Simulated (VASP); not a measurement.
# Zn3S4 (P-43m) in VASP: a series of runs

Zn3S4 is run at these levels: PBE; tasks: single point, relaxation of cell and atoms.

All numbers are computed with VASP 6.6.1; they aren't measurements. Logs are shortened: lines on timing, memory, paths and dates and some standing lists are left out, and cuts for length are marked.

## 1. The cell of the first run

It takes space group P-43m (No. 215, cubic). Conventional cell: a = 5.288 Å, b = 5.288 Å, c = 5.288 Å, α = 90.00°, β = 90.00°, γ = 90.00°. Zn (site symmetry -42m) has 4 S at 2.31 Å within 3.1 Å. S (site symmetry 3m) has 3 Zn at 2.31 Å within 3.1 Å.

The cell was generated, and may not be a known phase.

## 2. Single point, PBE

INCAR

```
SYSTEM = Zn3S4
  PREC = Accurate
  ENCUT = 500
  EDIFF = 1E-6
  ISMEAR = 0
  SIGMA = 0.2
  LREAL = .FALSE.
  LASPH = .TRUE.
  NELM = 120
  ALGO = Normal
  ISIF = 2
  LWAVE = .FALSE.
  LCHARG = .TRUE.
  GGA = PE
  LELF = .TRUE.
  LVHAR = .TRUE.
  NBANDS = 39
  GGA_COMPAT = .FALSE.
```

KPOINTS

```
regular mesh
0
G
  3 3 3
  0 0 0
```

POSCAR

```
Zn3S4
1.0
    5.2876556692      0.0000000000      0.0000000000
    0.0000000000      5.2876556692      0.0000000000
    0.0000000000      0.0000000000      5.2876556692
Zn S
3 4
Direct
    0.0000000000      0.0000000000      0.5000000000
    0.5000000000      0.0000000000      0.0000000000
    0.0000000000      0.5000000000      0.0000000000
    0.7432216968      0.7432216968      0.7432216968
    0.2567783032      0.2567783032      0.7432216968
    0.2567783032      0.7432216968      0.2567783032
    0.7432216968      0.2567783032      0.2567783032
```

Potentials or basis: VASP PAW PBE potentials, release 64 (Zn, S).

The run is started by

```
$ cat potpaw_PBE.64/Zn/POTCAR potpaw_PBE.64/S/POTCAR > POTCAR
$ mpirun -np 1 vasp_std > vasp.out
```

OUTCAR:

```text
SYSTEM = Zn3S4
   PREC = Accurate
   ENCUT = 500
   EDIFF = 1E-6
   ISMEAR = 0
   LREAL = .FALSE.
   LASPH = .TRUE.
   NELM = 120
   ISIF = 2
   GGA = PE

 ion  position               nearest neighbor table
   1  0.000  0.000  0.500-   4 2.31   5 2.31   6 2.31   7 2.31
   2  0.500  0.000  0.000-   4 2.31   5 2.31   6 2.31   7 2.31
   3  0.000  0.500  0.000-   4 2.31   5 2.31   6 2.31   7 2.31
   4  0.743  0.743  0.743-   1 2.31   2 2.31   3 2.31
   5  0.257  0.257  0.743-   1 2.31   2 2.31   3 2.31
   6  0.257  0.743  0.257-   1 2.31   2 2.31   3 2.31
   7  0.743  0.257  0.257-   1 2.31   2 2.31   3 2.31

  LATTYP: Found a simple cubic cell.
 ALAT       =     5.2876556692

  Lattice vectors:

 A1 = (   5.2876556692,   0.0000000000,   0.0000000000)
 A2 = (   0.0000000000,   5.2876556692,   0.0000000000)
 A3 = (   0.0000000000,   0.0000000000,   5.2876556692)

Analysis of symmetry for initial positions (statically):
=====================================================================
 Subroutine PRICEL returns:
 Original cell was already a primitive cell.

 Routine SETGRP: Setting up the symmetry group for a
 simple cubic supercell.

 Subroutine GETGRP returns: Found 24 space group operations
 (whereof 24 operations were pure point group operations)
 out of a pool of 48 trial point group operations.

The static configuration has the point symmetry T_d .

Analysis of symmetry for dynamics (positions and initial velocities):
=====================================================================
 Subroutine PRICEL returns:
 Original cell was already a primitive cell.

 Routine SETGRP: Setting up the symmetry group for a
 simple cubic supercell.

 Subroutine GETGRP returns: Found 24 space group operations
 (whereof 24 operations were pure point group operations)
 out of a pool of 48 trial point group operations.

The dynamic configuration has the point symmetry T_d .

 Subroutine INISYM returns: Found 24 space group operations
 (whereof 24 operations are pure point group operations),
 and found     1 'primitive' translations

----------------------------------------------------------------------------------------

                                     Primitive cell

  volume of cell :     147.8392

  direct lattice vectors                    reciprocal lattice vectors
     5.287655669  0.000000000  0.000000000     0.189119728  0.000000000  0.000000000
     0.000000000  5.287655669  0.000000000     0.000000000  0.189119728  0.000000000
     0.000000000  0.000000000  5.287655669     0.000000000  0.000000000  0.189119728

  length of vectors
     5.287655669  5.287655669  5.287655669     0.189119728  0.189119728  0.189119728

  position of ions in fractional coordinates (direct lattice)
     0.000000000  0.000000000  0.500000000
     0.500000000  0.000000000  0.000000000
     0.000000000  0.500000000  0.000000000
     0.743221697  0.743221697  0.743221697
     0.256778303  0.256778303  0.743221697
     0.256778303  0.743221697  0.256778303
     0.743221697  0.256778303  0.256778303

  ion indices of the primitive-cell ions
   primitive index   ion index
                 1           1
                 2           2
                 3           3
                 4           4
                 5           5
                 6           6
                 7           7

----------------------------------------------------------------------------------------

 KPOINTS: regular mesh

Automatic generation of k-mesh.
 Grid dimensions read from file:
 generate k-points for:    3    3    3

 Generating k-lattice:

  Cartesian coordinates                     Fractional coordinates (reciprocal lattice)
     0.063039909  0.000000000  0.000000000     0.333333333  0.000000000  0.000000000
     0.000000000  0.063039909  0.000000000     0.000000000  0.333333333  0.000000000
     0.000000000  0.000000000  0.063039909     0.000000000  0.000000000  0.333333333

  Length of vectors
     0.063039909  0.063039909  0.063039909

  Shift w.r.t. Gamma in fractional coordinates (k-lattice)
     0.000000000  0.000000000  0.000000000

 Subroutine IBZKPT returns following result:
 ===========================================

 Found      4 irreducible k-points:

 Following reciprocal coordinates:
            Coordinates               Weight
  0.000000  0.000000  0.000000      1.000000
  0.333333  0.000000  0.000000      6.000000
  0.333333  0.333333  0.000000     12.000000
  0.333333  0.333333  0.333333      8.000000
   k-points           NKPTS =      4   k-points in BZ     NKDIM =      4   number of bands    NBANDS=     39
   number of dos      NEDOS =    301   number of ions     NIONS =      7
   total plane-waves  NPLWV =  64000
   dimension x,y,z NGX =    40 NGY =   40 NGZ =   40
   dimension x,y,z NGXF=    80 NGYF=   80 NGZF=   80
   ions per type =               3   4
   NGX,Y,Z   is equivalent  to a cutoff of  12.58, 12.58, 12.58 a.u.
   NGXF,Y,Z  is equivalent  to a cutoff of  25.15, 25.15, 25.15 a.u.
 SYSTEM =  Zn3S4
   PREC   = accura    normal or accurate (medium, high low for compatibility)
   ISTART =      0    job   : 0-new  1-cont  2-samecut
   ICHARG =      2    charge: 1-file 2-atom 10-const
   ISPIN  =      1    spin polarized calculation?
   LNONCOLLINEAR =      F non collinear calculations
   LSORBIT =      F    spin-orbit coupling
   LASPH  =      T    aspherical Exc in radial PAW
   ENCUT  =  500.0 eV  36.75 Ry    6.06 a.u.   9.64  9.64  9.64*2*pi/ulx,y,z
   NELM   =    120;   NELMIN=  2; NELMDL= -5     # of ELM steps
   EDIFF  = 0.1E-05   stopping-criterion for ELM
   LREAL  =      F    real-space projection
   EDIFFG = 0.1E-04   stopping-criterion for IOM
   NSW    =      0    number of steps for IOM
   IBRION =     -1    ionic relax: 0-MD 1-quasi-New 2-CG
   NFREE  =      0    steps in history (QN), initial steepest desc. (CG)
   ISIF   =      2    stress and relaxation
   ISYM   =      2    0-nonsym 1-usesym 2-fastsym
   POTIM  = 0.5000    time-step for ionic-motion
   TEBEG  =    0.0;   TEEND  =   0.0 temperature during run
   PSTRESS=    0.0 pullay stress
   NELECT =      60.0000    total number of electrons
   NUPDOWN=      -1.0000    fix difference up-down
   EMIN   =  10.00;   EMAX   =-10.00  energy-range for DOS
   EFERMI =   0.00;   METHOD = LEGACY
   ISMEAR =     0;   SIGMA  =   0.20  broadening in eV -4-tet -1-fermi 0-gaus
   EFERMI_NEDOS =   21; number of points for ismear=-14 and -15
   IALGO  =     38    algorithm
   IMIX   =      4    mixing-type and parameters
     AMIX     =   0.40;   BMIX     =  1.00
     AMIX_MAG =   1.60;   BMIX_MAG =  1.00
  volume/ion in A,a.u.               =      21.12       142.52
  Fermi-wavevector in a.u.,A,eV,Ry     =   1.212073  2.290486 19.988601  1.469121
  Thomas-Fermi vector in A             =   2.347568
   LORBIT       =      0    0 simple, 1 ext, 2 COOP (PROOUT), +10 PAW based schemes
   GGA     = PE    functional components
   LHFCALC =     F    Hartree Fock is set to
   AEXX    =    0.0000 exact exchange contribution
   IVDW    =     0    specifies the selected vdW correction
   LEPSILON=     F    determine dielectric tensor
   LRPA    =     F    only Hartree local field effects (RPA)
 non-spin polarized calculation
 Gauss-broadening in eV      SIGMA  =   0.20
  energy-cutoff  :      500.00
  volume of cell :      147.84
 maximum number of plane-waves:      3764
 NGX is ok and might be reduce to    40

 number of electron      60.0000075 magnetization

 Free energy of the ion-electron system (eV)
  ---------------------------------------------------
  ext. energy  EPLUGINS =         0.00000000
  ---------------------------------------------------
  free energy    TOTEN  =       -22.40421702 eV

  energy without entropy =      -22.27554514  energy(sigma->0) =      -22.33988108

 E-fermi :   1.4530     XC(G=0):  -9.3468

 val. band max:        1.3956521565   @ k =   0.3333   0.0000   0.0000
 cond. band min:       1.4663256450   @ k =   0.3333   0.3333   0.3333
 fundamental gap:      0.0706734885
 Fermi energy:         1.4529724932

 k-point     1 :       0.0000    0.0000    0.0000
  band No.  band energies     occupation
      1     -11.3309      2.00000
      2     -10.0344      2.00000
      3     -10.0344      2.00000
      4     -10.0344      2.00000
      5      -4.7730      2.00000
      6      -4.7730      2.00000
[... 31 lines left out ...]
     38       8.3357      0.00000
     39       9.2085      0.00000

 k-point     2 :       0.3333    0.0000    0.0000
  band No.  band energies     occupation
      1     -11.0530      2.00000
      2     -10.4022      2.00000
      3     -10.0293      2.00000
      4     -10.0293      2.00000
      5      -4.8081      2.00000
      6      -4.7742      2.00000
[... 31 lines left out ...]
     38       8.0788      0.00000
     39       9.5198      0.00000

 k-point     3 :       0.3333    0.3333    0.0000
  band No.  band energies     occupation
      1     -10.8210      2.00000
      2     -10.3366      2.00000
      3     -10.2710      2.00000
      4     -10.1112      2.00000
      5      -4.7538      2.00000
      6      -4.7462      2.00000
[... 31 lines left out ...]
     38       8.7049      0.00000
     39       9.1698      0.00000

 k-point     4 :       0.3333    0.3333    0.3333
  band No.  band energies     occupation
      1     -10.6488      2.00000
      2     -10.3156      2.00000
      3     -10.3156      2.00000
      4     -10.2197      2.00000
      5      -4.7543      2.00000
      6      -4.7543      2.00000
[... 31 lines left out ...]
     38       9.2211      0.00000
     39       9.4190      0.00000

------------------------ aborting loop because EDIFF is reached ----------------------------------------

  FORCE on cell =-STRESS in cart. coord.  units (eV):
  Direction    XX          YY          ZZ          XY          YZ          ZX
  --------------------------------------------------------------------------------------
  -------------------------------------------------------------------------------------
  Total        0.6765343      0.6765343      0.6765343      0.0000000      0.0000000     -0.0000000
  in kB        7.3318054      7.3318054      7.3318054      0.0000000      0.0000000     -0.0000000
  external PRESSURE =       7.3318054 kB  Pullay stress =       0.0000000 kB

 VOLUME and BASIS-vectors are now :
 -----------------------------------------------------------------------------
  energy-cutoff  :      500.00
  volume of cell :      147.84
      direct lattice vectors                 reciprocal lattice vectors
     5.287655669  0.000000000  0.000000000     0.189119728  0.000000000  0.000000000
     0.000000000  5.287655669  0.000000000     0.000000000  0.189119728  0.000000000
     0.000000000  0.000000000  5.287655669     0.000000000  0.000000000  0.189119728

 POSITION                                       TOTAL-FORCE (eV/Angst)
 -----------------------------------------------------------------------------------
      0.00000      0.00000      2.64383         0.000000      0.000000      0.000000
      2.64383      0.00000      0.00000         0.000000      0.000000      0.000000
      0.00000      2.64383      0.00000         0.000000      0.000000      0.000000
      3.92990      3.92990      3.92990        -0.041321     -0.041321     -0.041321
      1.35776      1.35776      3.92990         0.041321      0.041321     -0.041321
      1.35776      3.92990      1.35776         0.041321     -0.041321      0.041321
      3.92990      1.35776      1.35776        -0.041321      0.041321      0.041321
 -----------------------------------------------------------------------------------
    total drift:                                0.000000      0.000000      0.000000

  FREE ENERGIE OF THE ION-ELECTRON SYSTEM (eV)
  ---------------------------------------------------
  free  energy   TOTEN  =       -22.4042170221 eV

  energy  without entropy=      -22.2755451437  energy(sigma->0) =      -22.33988108
```

Run time: 21 s. Hardware: 1 thread of Intel Xeon (Emerald Rapids), shared host; peak memory 0.24 GiB.

Results:

```yaml
Free_energy: -22.4042 eV
Pressure: 0.7 GPa
Largest_force: 0.072 eV/Å
Band_gap_on_the_k_mesh: zero (bands 30 and 31 overlap by 0.54 eV)
```

Forces in eV/Å, atoms in the order of the input:
```
Zn   0.000  0.000  0.000
Zn   0.000  0.000  0.000
Zn   0.000  0.000  0.000
S   -0.041 -0.041 -0.041
S    0.041  0.041 -0.041
S    0.041 -0.041  0.041
S   -0.041  0.041  0.041
```

Caveat: the k points lie up to 0.40 Å⁻¹ apart, too coarse for converged energies and pressures of a metal; semilocal functionals underestimate gaps, and a narrow one can read as zero.

## 3. Relaxation of cell and atoms, PBE

This run uses another cell than the first one, of 21.04 Å³/atom.

INCAR

```
SYSTEM = Zn3S4
PREC = Accurate
ENCUT = 500
EDIFF = 1E-7
ISMEAR = 0
SIGMA = 0.2
LREAL = .FALSE.
LASPH = .TRUE.
NELM = 120
ALGO = Normal
ISIF = 3
LWAVE = .FALSE.
LCHARG = .FALSE.
GGA = PE
IBRION = 2
NSW = 36
EDIFFG = -0.08
GGA_COMPAT = .FALSE.
NELMIN = 4
```

KPOINTS is that of step 2.

POSCAR

```
Zn3S4
1.0
    5.2807208400      0.0000000000      0.0000000000
    0.0000000000      5.2807208400      0.0000000000
    0.0000000000      0.0000000000      5.2807208400
Zn S
3 4
Direct
    0.0000000000      0.0000000000      0.5000000000
    0.5000000000      0.0000000000      0.0000000000
    0.0000000000      0.5000000000      0.0000000000
    0.7206873300      0.7206873300      0.7206873300
    0.2793126700      0.2793126700      0.7206873300
    0.2793126700      0.7206873300      0.2793126700
    0.7206873300      0.2793126700      0.2793126700
```

Potentials or basis: VASP PAW PBE potentials, release 64 (Zn, S).

The run is started by

```
$ cat potpaw_PBE.64/Zn/POTCAR potpaw_PBE.64/S/POTCAR > POTCAR
$ mpirun -np 1 vasp_std > vasp.out
```

It took 3.3 min on 1 thread of Intel Xeon (Emerald Rapids), shared host; peak memory 0.25 GiB.

It converged, with:

| Quantity | Value |
| --- | --- |
| Free energy | -22.4071 eV |
| Relaxed volume | 21.25 Å³/atom |
| Relaxed cell | a = 5.298 Å, b = 5.298 Å, c = 5.298 Å, α = 90.00°, β = 90.00°, γ = 90.00° |
| Space group after relaxing (to 0.1 Å) | P-43m (No. 215) |
| Energy gained by relaxing | 42.6 meV/atom |
| Ionic steps | 7 |
| Pressure after relaxing | 0.3 GPa |
| Largest force after relaxing | 0.038 eV/Å |
| Band gap on the k mesh | zero (bands 30 and 31 overlap by 0.54 eV) |

Forces on the atoms (eV/Å):
```
Zn   0.000  0.000  0.000
Zn   0.000  0.000  0.000
Zn   0.000  0.000  0.000
S   -0.022 -0.022 -0.022
S    0.022  0.022 -0.022
S    0.022 -0.022  0.022
S   -0.022  0.022  0.022
```

Step by step:
| step | energy change (eV) | largest force (eV/Å) | pressure (GPa) | volume (Å³) |
| --- | --- | --- | --- | --- |
| 1 | 0.0000 | 0.7863 | -3.35 | 147.26 |
| 2 | -0.1548 | 0.3361 | 1.25 | 138.08 |
| 3 | -0.1552 | 0.3605 | 1.00 | 138.51 |
| 4 | -0.1921 | 0.3006 | 0.86 | 139.83 |
| 5 | -0.2681 | 0.1425 | 0.57 | 143.86 |
| 6 | -0.2839 | 0.1540 | 0.18 | 152.13 |
| 7 | -0.2984 | 0.0380 | 0.35 | 148.73 |

Final structure:
```
Zn S
1.0
     5.29826    0.00000    0.00000
     0.00000    5.29826    0.00000
     0.00000    0.00000    5.29826
Zn S
3 4
Cartesian
  0.0000 0.0000 2.6491
  2.6491 0.0000 0.0000
  0.0000 2.6491 0.0000
  3.9378 3.9378 3.9378
  1.3605 1.3605 3.9378
  1.3605 3.9378 1.3605
  3.9378 1.3605 1.3605
```

Levels at points of the mesh, in eV from the Fermi level:
| k point | band 26 | band 27 | band 28 | band 29 | band 30 | band 31 | band 32 | band 33 |
| --- | --- | --- | --- | --- | --- | --- | --- | --- |
| (0.00, 0.00, 0.00) | -1.27 | -1.27 | -1.27 | 0.48 | 0.48 | 0.48 | 3.29 | 4.31 |

Caveat: the k points lie up to 0.40 Å⁻¹ apart in the final cell, too coarse for converged energies and pressures of a metal; semilocal functionals underestimate gaps, and a narrow one can read as zero; the relaxation stopped at a loose force limit of 0.08 eV/Å, so its end isn't a converged minimum.

## 4. Relaxation of cell and atoms, PBE (atoms taken out)

INCAR

```
PREC     = Accurate       # precision mode
ENCUT    = 500            # plane-wave cutoff, eV
EDIFF    = 1E-7           # SCF threshold, eV
ISMEAR   = 0              # smearing method
SIGMA    = 0.2            # smearing width, eV
LREAL    = F              # projectors in reciprocal space
LASPH    = T              # aspherical terms in the spheres
NELM     = 120            # most SCF steps
ALGO     = Normal         # electronic algorithm
ISIF     = 3              # what is computed and relaxed
LWAVE    = F              # write WAVECAR
LCHARG   = F              # write CHGCAR
GGA      = PE             # functional
IBRION   = 2              # ionic algorithm
NSW      = 36             # ionic steps
EDIFFG   = -0.08          # ionic threshold
GGA_COMPAT= F            
NELMIN   = 4
```

KPOINTS

```
regular mesh
0
Gamma
  3 3 3
```

POSCAR

```
Zn3S4
1.0
    5.1000000000      0.0000000000      0.0000000000
    0.0000000000      5.1000000000      0.0000000000
    0.0000000000      0.0000000000      5.1000000000
Zn S
3 4
Direct
    0.5000000000      0.0000000000      0.5000000000
    0.0000000000      0.5000000000      0.5000000000
    0.5000000000      0.5000000000      0.0000000000
    0.7500000000      0.7500000000      0.2500000000
    0.2500000000      0.2500000000      0.2500000000
    0.7500000000      0.2500000000      0.7500000000
    0.2500000000      0.7500000000      0.7500000000
```

The run is started by

```
$ cat potpaw_PBE.64/Zn/POTCAR potpaw_PBE.64/S/POTCAR > POTCAR
$ mpirun -np 1 vasp_std > vasp.out
```

It took 3 min on 1 thread of Intel Xeon (Emerald Rapids), shared host; peak memory 0.24 GiB.

Results (log left out):

```
Free energy                           : -22.3984 eV
Relaxed volume                        : 21.57 Å³/atom
Relaxed cell                          : a = 5.325 Å, b = 5.325 Å, c = 5.325 Å, α = 90.00°, β = 90.00°, γ = 90.00°
Space group after relaxing (to 0.1 Å) : P-43m (No. 215)
Energy gained by relaxing             : 96.2 meV/atom
Ionic steps                           : 3
Pressure after relaxing               : -0.1 GPa
Band gap on the k mesh                : zero (bands 30 and 31 overlap by 0.52 eV)
```

The path:
```csv
step,energy change (eV),largest force (eV/Å),pressure (GPa),volume (Å³)
1,0.0000,1.1353,11.69,132.65
2,-0.5365,0.3316,-3.73,161.02
3,-0.6733,0.0597,-0.07,151.01
```

Final structure:
```
Zn S
1.0
     5.32517    0.00000    0.00000
     0.00000    5.32517    0.00000
     0.00000    0.00000    5.32517
Zn S
3 4
Direct
  0.50000 0.00000 0.50000
  0.00000 0.50000 0.50000
  0.50000 0.50000 0.00000
  0.75423 0.75423 0.24577
  0.24577 0.24577 0.24577
  0.75423 0.24577 0.75423
  0.24577 0.75423 0.75423
```

Levels at points of the mesh, in eV from the Fermi level:
| k point | band 26 | band 27 | band 28 | band 29 | band 30 | band 31 | band 32 | band 33 |
| --- | --- | --- | --- | --- | --- | --- | --- | --- |
| (0.00, 0.00, 0.00) | -1.28 | -1.28 | -1.28 | 0.46 | 0.46 | 0.46 | 3.22 | 4.33 |

Caveat: the k points lie up to 0.39 Å⁻¹ apart in the final cell, too coarse for converged energies and pressures of a metal; the cell differs from its parent crystal (atoms taken out); semilocal functionals underestimate gaps, and a narrow one can read as zero.

## 5. Overview

```tsv
task	cell	gap on the mesh (eV)	pressure (GPa)	relaxed volume (Å³/atom)	largest force (eV/Å)
single point	a = 5.288 Å, 7 atoms, atomic positions A	none	0.7	-	0.07
relaxation of cell and atoms	relaxed from a = 5.281 Å, 7 atoms, atomic positions B	none	0.3	21.25	0.04
relaxation of cell and atoms	relaxed from a = 5.100 Å, 7 atoms, atomic positions C	none	-0.1	21.57	-
```

Alike in all rows: level PBE; potentials or basis VASP PAW PBE potentials, release 64 (Zn, S); no spin polarisation; k mesh 3 × 3 × 3; cutoff (eV) 500; smearing gaussian 0.2 eV.

Caveats: all runs use coarse meshes; semilocal functionals underestimate gaps, and a narrow one can read as zero; the relaxation stopped at a loose force limit of 0.08 eV/Å, so its end isn't a converged minimum (at least some runs).

Absolute energies hang on the potentials; compare differences alone.

The gap in the log of VASP goes by the Fermi energy; the results here count the filled bands.